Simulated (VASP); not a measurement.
# SiO2 (P1) in VASP: single point with r2SCAN

Aim: the single point of SiO2 with r2SCAN.

Program: VASP 6.6.1. These are calculated values, not measurements. Logs are shortened: lines on timing, memory, paths and dates and some standing lists are left out, and cuts for length are marked.

## 1. The cell of the first run

The typed cell holds 6 atoms: a = 5.074 Å, b = 4.994 Å, c = 5.042 Å, α = 122.96°, β = 123.41°, γ = 83.94°.

## 2. Single point, r2SCAN

File POSCAR:

```
SiO2
1.0
   -2.3885848797      2.4146137571      3.7697606263
    2.3704856368     -2.3478870885      3.7159729780
    2.4211115729      2.3804137817     -3.7274496093
Si O
2 4
Direct
   -0.0307515946     -0.0022305666     -0.0007496808
    0.7266070421      0.2897720004      0.5390523173
    0.9500067252      0.6383290985      0.8484468233
    0.3664321211      0.2330867362      0.3625046623
    0.7375185214      0.1218099156      0.1393711296
    0.8822663358      0.0196771364      0.6449320950
```

File INCAR.step1:

```
ALGO     = Normal         # electronic algorithm
EDIFF    = 1E-4           # SCF threshold, eV
ENCUT    = 520            # plane-wave cutoff, eV
GGA      = PE             # functional
ISMEAR   = 0              # smearing method
LASPH    = T              # aspherical terms in the spheres
LCHARG   = F              # write CHGCAR
LREAL    = F              # projectors in reciprocal space
LWAVE    = T              # write WAVECAR
NBANDS   = 25             # bands
NELM     = 60             # most SCF steps
PREC     = Accurate       # precision mode
SIGMA    = 0.02           # smearing width, eV
```

File INCAR.step2:

```
ALGO     = Normal         # electronic algorithm
EDIFF    = 1E-7           # SCF threshold, eV
ENCUT    = 520            # plane-wave cutoff, eV
ISIF     = 2              # what is computed and relaxed
ISMEAR   = 0              # smearing method
ISTART   = 1            
LASPH    = T              # aspherical terms in the spheres
LCHARG   = F              # write CHGCAR
LMIXTAU  = T            
LREAL    = F              # projectors in reciprocal space
LWAVE    = F              # write WAVECAR
METAGGA  = R2SCAN         # meta-GGA
NBANDS   = 25             # bands
NELM     = 60             # most SCF steps
PREC     = Accurate       # precision mode
SIGMA    = 0.02           # smearing width, eV
```

File KPOINTS:

```
k-points
0
Gamma
  6 6 8
```

Potentials or basis: VASP PAW PBE potentials, release 64 (Si, O).

The run is started by

```sh
$ cat potpaw_PBE.64/Si/POTCAR potpaw_PBE.64/O/POTCAR > POTCAR
$ cp INCAR.step1 INCAR
$ mpirun -np 1 vasp_std > vasp.out
$ cp INCAR.step2 INCAR
$ mpirun -np 1 vasp_std > vasp.out
```

OUTCAR:

```text
EDIFF = 1E-7
   ENCUT = 520
   ISIF = 2
   ISMEAR = 0
   ISTART = 1
   LASPH = T
   LREAL = F
   METAGGA = R2SCAN
   NELM = 60
   PREC = Accurate

 ion  position               nearest neighbor table
   1  0.969  0.998  0.999-   3 1.51   5 1.60   6 1.65   4 1.70   2 2.87   2 3.03   2 3.11
   2  0.727  0.290  0.539-   4 1.50   3 1.50   6 1.68   5 1.74   1 2.87   1 3.03   1 3.11
   3  0.950  0.638  0.848-   2 1.50   1 1.51
   4  0.366  0.233  0.363-   2 1.50   1 1.70
   5  0.738  0.122  0.139-   1 1.60   2 1.74
   6  0.882  0.020  0.645-   1 1.65   2 1.68

  LATTYP: Found a triclinic cell.
 ALAT       =     5.0741297286
 B/A-ratio  =     1.3269236942
 C/A-ratio  =     0.9936731632
 COS(alpha) =     0.0113706310
 COS(beta)  =     0.5506136748
 COS(gamma) =     0.6752660959

  Lattice vectors:

 A1 = (  -2.3885848797,   2.4146137571,   3.7697606263)
 A2 = (  -4.7590705165,   4.7625008456,   0.0537876483)
 A3 = (  -2.4211115729,  -2.3804137817,   3.7274496093)

Analysis of symmetry for initial positions (statically):
=====================================================================
 Subroutine PRICEL returns:
 Original cell was already a primitive cell.

 Routine SETGRP: Setting up the symmetry group for a
 triclinic supercell.

 Subroutine GETGRP returns: Found  1 space group operations
 (whereof  1 operations were pure point group operations)
 out of a pool of  2 trial point group operations.

The static configuration has the point symmetry C_1 .

Analysis of symmetry for dynamics (positions and initial velocities):
=====================================================================
 Subroutine PRICEL returns:
 Original cell was already a primitive cell.

 Routine SETGRP: Setting up the symmetry group for a
 triclinic supercell.

 Subroutine GETGRP returns: Found  1 space group operations
 (whereof  1 operations were pure point group operations)
 out of a pool of  2 trial point group operations.

The dynamic configuration has the point symmetry C_1 .

 Subroutine INISYM returns: Found  1 space group operations
 (whereof  1 operations are pure point group operations),
 and found     1 'primitive' translations

----------------------------------------------------------------------------------------

                                     Primitive cell

  volume of cell :      85.9843

  direct lattice vectors                    reciprocal lattice vectors
    -2.388584880  2.414613757  3.769760626    -0.001092322  0.207394354  0.131736119
     2.370485637 -2.347887088  3.715972978     0.209037566 -0.002601421  0.134116048
     2.421111573  2.380413782 -3.727449609     0.207289229  0.207155117 -0.001345358

  length of vectors
     5.074129729  4.994019534  5.042026538     0.245699036  0.248375896  0.293059511

  position of ions in fractional coordinates (direct lattice)
     0.969248405  0.997769433  0.999250319
     0.726607042  0.289772000  0.539052317
     0.950006725  0.638329099  0.848446823
     0.366432121  0.233086736  0.362504662
     0.737518521  0.121809916  0.139371130
     0.882266336  0.019677136  0.644932095

  ion indices of the primitive-cell ions
   primitive index   ion index
                 1           1
                 2           2
                 3           3
                 4           4
                 5           5
                 6           6

----------------------------------------------------------------------------------------

 KPOINTS: k-points

Automatic generation of k-mesh.
 Grid dimensions read from file:
 generate k-points for:    6    6    8

 Generating k-lattice:

  Cartesian coordinates                     Fractional coordinates (reciprocal lattice)
    -0.000182054  0.034565726  0.021956020     0.166666667 -0.000000000  0.000000000
     0.034839594 -0.000433570  0.022352675     0.000000000  0.166666667  0.000000000
     0.025911154  0.025894390 -0.000168170     0.000000000  0.000000000  0.125000000

  Length of vectors
     0.040949839  0.041395983  0.036632439

  Shift w.r.t. Gamma in fractional coordinates (k-lattice)
     0.000000000  0.000000000  0.000000000

 Subroutine IBZKPT returns following result:
 ===========================================

 Found    148 irreducible k-points:

 Following reciprocal coordinates:
            Coordinates               Weight
  0.000000  0.000000  0.000000      1.000000
  0.166667 -0.000000  0.000000      2.000000
  0.333333  0.000000  0.000000      2.000000
  0.500000  0.000000  0.000000      1.000000
  0.000000  0.166667  0.000000      2.000000
  0.166667  0.166667  0.000000      2.000000
[... 16 lines left out ...]
  0.333333  0.000000  0.125000      2.000000
  0.500000  0.000000  0.125000      2.000000
 [... further k-points ...]
   k-points           NKPTS =    148   k-points in BZ     NKDIM =    148   number of bands    NBANDS=     25
   number of dos      NEDOS =    301   number of ions     NIONS =      6
   total plane-waves  NPLWV =  64000
   dimension x,y,z NGX =    40 NGY =   40 NGZ =   40
   dimension x,y,z NGXF=    80 NGYF=   80 NGZF=   80
   ions per type =               2   4
   NGX,Y,Z   is equivalent  to a cutoff of  13.11, 13.32, 13.19 a.u.
   NGXF,Y,Z  is equivalent  to a cutoff of  26.21, 26.63, 26.38 a.u.
 SYSTEM =  unknown system
   PREC   = accura    normal or accurate (medium, high low for compatibility)
   ISTART =      1    job   : 0-new  1-cont  2-samecut
   ICHARG =      0    charge: 1-file 2-atom 10-const
   ISPIN  =      1    spin polarized calculation?
   LNONCOLLINEAR =      F non collinear calculations
   LSORBIT =      F    spin-orbit coupling
   LASPH  =      T    aspherical Exc in radial PAW
   ENCUT  =  520.0 eV  38.22 Ry    6.18 a.u.   9.43  9.29  9.37*2*pi/ulx,y,z
   NELM   =     60;   NELMIN=  2; NELMDL=  0     # of ELM steps
   EDIFF  = 0.1E-06   stopping-criterion for ELM
   LREAL  =      F    real-space projection
   EDIFFG = 0.1E-05   stopping-criterion for IOM
   NSW    =      0    number of steps for IOM
   IBRION =     -1    ionic relax: 0-MD 1-quasi-New 2-CG
   NFREE  =      0    steps in history (QN), initial steepest desc. (CG)
   ISIF   =      2    stress and relaxation
   ISYM   =      2    0-nonsym 1-usesym 2-fastsym
   POTIM  = 0.5000    time-step for ionic-motion
   TEBEG  =    0.0;   TEEND  =   0.0 temperature during run
   PSTRESS=    0.0 pullay stress
   NELECT =      32.0000    total number of electrons
   NUPDOWN=      -1.0000    fix difference up-down
   EMIN   =  10.00;   EMAX   =-10.00  energy-range for DOS
   EFERMI =   0.00;   METHOD = LEGACY
   ISMEAR =     0;   SIGMA  =   0.02  broadening in eV -4-tet -1-fermi 0-gaus
   EFERMI_NEDOS =   21; number of points for ismear=-14 and -15
   IALGO  =     38    algorithm
   IMIX   =      4    mixing-type and parameters
     AMIX     =   0.40;   BMIX     =  1.00
     AMIX_MAG =   1.60;   BMIX_MAG =  1.00
  volume/ion in A,a.u.               =      14.33        96.71
  Fermi-wavevector in a.u.,A,eV,Ry     =   1.177566  2.225277 18.866669  1.386661
  Thomas-Fermi vector in A             =   2.313910
   LORBIT       =      0    0 simple, 1 ext, 2 COOP (PROOUT), +10 PAW based schemes
   METAGGA = R2SCAN    functional components
   LHFCALC =     F    Hartree Fock is set to
   AEXX    =    0.0000 exact exchange contribution
   IVDW    =     0    specifies the selected vdW correction
   LEPSILON=     F    determine dielectric tensor
   LRPA    =     F    only Hartree local field effects (RPA)
 non-spin polarized calculation
 Gauss-broadening in eV      SIGMA  =   0.02
  energy-cutoff  :      520.00
  volume of cell :       85.98
 maximum number of plane-waves:      2334
 NGX is ok and might be reduce to    40
   NGX = 19   NGY = 19   NGZ = 19

 number of electron      32.0000001 magnetization

 Free energy of the ion-electron system (eV)
  ---------------------------------------------------
  ext. energy  EPLUGINS =         0.00000000
  ---------------------------------------------------
  free energy    TOTEN  =       -58.32136876 eV

  energy without entropy =      -58.32136876  energy(sigma->0) =      -58.32136876

 E-fermi :  -0.2963     XC(G=0):  -8.8393

 val. band max:       -0.4043409087   @ k =   0.0000   0.0000   0.0000
 cond. band min:       5.8584247152   @ k =   0.0000   0.0000   0.0000
 fundamental gap:      6.2627656239
 Fermi energy:        -0.2963350267

 k-point     1 :       0.0000    0.0000    0.0000
  band No.  band energies     occupation
      1     -21.3973      2.00000
      2     -19.4517      2.00000
      3     -18.4284      2.00000
      4     -17.9654      2.00000
      5     -10.0076      2.00000
      6      -6.5727      2.00000
[... 17 lines left out ...]
     24      13.5727      0.00000
     25      14.0505      0.00000

 k-point     2 :       0.1667   -0.0000    0.0000
  band No.  band energies     occupation
      1     -21.3448      2.00000
      2     -19.4712      2.00000
      3     -18.5130      2.00000
      4     -17.9729      2.00000
      5      -9.8133      2.00000
      6      -6.6112      2.00000
[... 17 lines left out ...]
     24      13.5702      0.00000
     25      14.0763      0.00000

 k-point     3 :       0.3333    0.0000    0.0000
  band No.  band energies     occupation
      1     -21.2279      2.00000
      2     -19.5232      2.00000
      3     -18.6773      2.00000
      4     -17.9874      2.00000
      5      -9.3737      2.00000
      6      -6.7526      2.00000
[... 17 lines left out ...]
     24      13.5947      0.00000
     25      14.2880      0.00000

 k-point     4 :       0.5000    0.0000    0.0000
  band No.  band energies     occupation
      1     -21.1620      2.00000
      2     -19.5589      2.00000
      3     -18.7559      2.00000
      4     -17.9945      2.00000
      5      -9.1121      2.00000
      6      -6.8712      2.00000
[... 17 lines left out ...]
     24      13.7269      0.00000
     25      14.3177      0.00000

 k-point     5 :       0.0000    0.1667    0.0000
  band No.  band energies     occupation
      1     -21.3117      2.00000
      2     -19.5729      2.00000
      3     -18.4493      2.00000
      4     -17.9741      2.00000
      5      -9.7483      2.00000
      6      -6.7315      2.00000
[... 17 lines left out ...]
     24      13.4398      0.00000
     25      13.9450      0.00000

 k-point     6 :       0.1667    0.1667    0.0000
  band No.  band energies     occupation
      1     -21.2119      2.00000
      2     -19.6812      2.00000
      3     -18.5105      2.00000
      4     -17.9810      2.00000
      5      -9.3897      2.00000
      6      -6.9767      2.00000
[... 17 lines left out ...]
     24      13.5667      0.00000
     25      14.3702      0.00000
[... 393 lines left out ...]
 k-point    21 :      -0.0000    0.0000    0.1250
  band No.  band energies     occupation
      1     -21.3529      2.00000
      2     -19.4818      2.00000
      3     -18.4420      2.00000
      4     -18.0160      2.00000
      5      -9.8603      2.00000
      6      -6.6503      2.00000
[... 17 lines left out ...]
     24      13.2433      0.00000
     25      14.1146      0.00000

 k-point    22 :       0.1667    0.0000    0.1250
  band No.  band energies     occupation
      1     -21.2512      2.00000
      2     -19.5487      2.00000
      3     -18.5736      2.00000
      4     -18.0132      2.00000
      5      -9.4918      2.00000
      6      -6.8247      2.00000
[... 17 lines left out ...]
     24      13.0734      0.00000
     25      14.0569      0.00000

 k-point    23 :       0.3333    0.0000    0.1250
  band No.  band energies     occupation
      1     -21.1529      2.00000
      2     -19.5876      2.00000
      3     -18.7119      2.00000
      4     -18.0235      2.00000
      5      -9.0885      2.00000
      6      -6.9749      2.00000
[... 17 lines left out ...]
     24      13.3202      0.00000
     25      14.4915      0.00000

 k-point    24 :       0.5000    0.0000    0.1250
  band No.  band energies     occupation
      1     -21.1722      2.00000
      2     -19.5331      2.00000
      3     -18.7375      2.00000
      4     -18.0313      2.00000
      5      -9.1423      2.00000
      6      -6.8532      2.00000
[... 17 lines left out ...]
     24      13.8815      0.00000
     25      14.3368      0.00000

 [... further k-points ...]
[... 5 lines left out ...]
  --------------------------------------------------------------------------------------
  -------------------------------------------------------------------------------------
  Total        5.0978746      2.2571955      3.8013327     -2.3419240      2.6164409      6.7595205
  in kB       94.9906272     42.0591778     70.8316714    -43.6379557     48.7531339    125.9527035
  external PRESSURE =      69.2938255 kB  Pullay stress =       0.0000000 kB

 VOLUME and BASIS-vectors are now :
 -----------------------------------------------------------------------------
  energy-cutoff  :      520.00
  volume of cell :       85.98
      direct lattice vectors                 reciprocal lattice vectors
    -2.388584880  2.414613757  3.769760626    -0.001092322  0.207394354  0.131736119
     2.370485637 -2.347887088  3.715972978     0.209037566 -0.002601421  0.134116048
     2.421111573  2.380413782 -3.727449609     0.207289229  0.207155117 -0.001345358

 POSITION                                       TOTAL-FORCE (eV/Angst)
 -----------------------------------------------------------------------------------
      2.46936      2.37634      3.63686         3.948571     -0.725562      4.421862
      0.25644      2.35729      1.80663        -8.150522      1.968687     -0.131106
      1.29816      2.81483      2.79077        -0.379633      2.819597     -0.115434
      0.55494      1.20044      0.89629         1.188469     -4.078787     -3.743226
     -1.13544      1.82659      2.71341         1.543490      0.436640     -0.106782
     -0.49927      3.61934      0.99510         1.849625     -0.420576     -0.325314
 -----------------------------------------------------------------------------------
    total drift:                                0.000486     -0.000263     -0.000104

  FREE ENERGIE OF THE ION-ELECTRON SYSTEM (eV)
  ---------------------------------------------------
  free  energy   TOTEN  =       -58.3213687571 eV

  energy  without entropy=      -58.3213687571  energy(sigma->0) =      -58.32136876
```

Wall time 21 min (1 thread of Intel Xeon Platinum 8259CL at 2.50GHz (Skylake/Cascade Lake), shared host); peak memory 0.4 GiB.

What came out:

* Free energy: -58.3214 eV
* Pressure: 6.9 GPa
* Largest force: 8.386 eV/Å
* Band gap on the k mesh: 6.26 eV, direct

Forces in eV/Å, atoms in the order of the input:
```
Si   3.949 -0.726  4.422
Si  -8.151  1.969 -0.131
O   -0.380  2.820 -0.115
O    1.188 -4.079 -3.743
O    1.543  0.437 -0.107
O    1.850 -0.421 -0.325
```

Levels at points of the mesh, in eV from the valence-band top:
```csv
k point,band 12,band 13,band 14,band 15,band 16,band 17,band 18,band 19,band 20,band 21
"(0.00, 0.00, 0.00)",-1.70,-1.55,-0.78,-0.06,0.00,6.26,9.20,11.45,11.69,11.87
"(0.50, 0.00, 0.00)",-1.87,-1.56,-0.91,-0.30,-0.09,8.53,9.64,10.27,10.98,11.96
"(0.00, 0.50, 0.00)",-2.11,-1.81,-0.61,-0.20,-0.11,8.73,9.38,10.59,11.36,11.59
"(0.50, 0.50, 0.00)",-1.99,-1.30,-1.09,-0.45,-0.03,9.47,9.73,10.53,10.98,11.38
"(0.00, 0.00, 0.50)",-2.40,-1.02,-0.73,-0.55,-0.26,9.39,9.72,10.69,11.33,11.79
"(0.50, 0.00, 0.50)",-1.57,-1.19,-1.02,-0.78,-0.14,8.54,9.60,9.88,10.71,12.26
"(0.00, 0.50, 0.50)",-1.82,-1.27,-0.92,-0.44,-0.28,8.80,8.99,10.52,10.89,11.75
"(0.50, 0.50, 0.50)",-2.16,-1.57,-1.21,-0.34,-0.16,8.85,9.39,10.81,11.01,12.56
```

Caveat: the PAW data sets were made with another functional, which shifts forces and pressure a little.
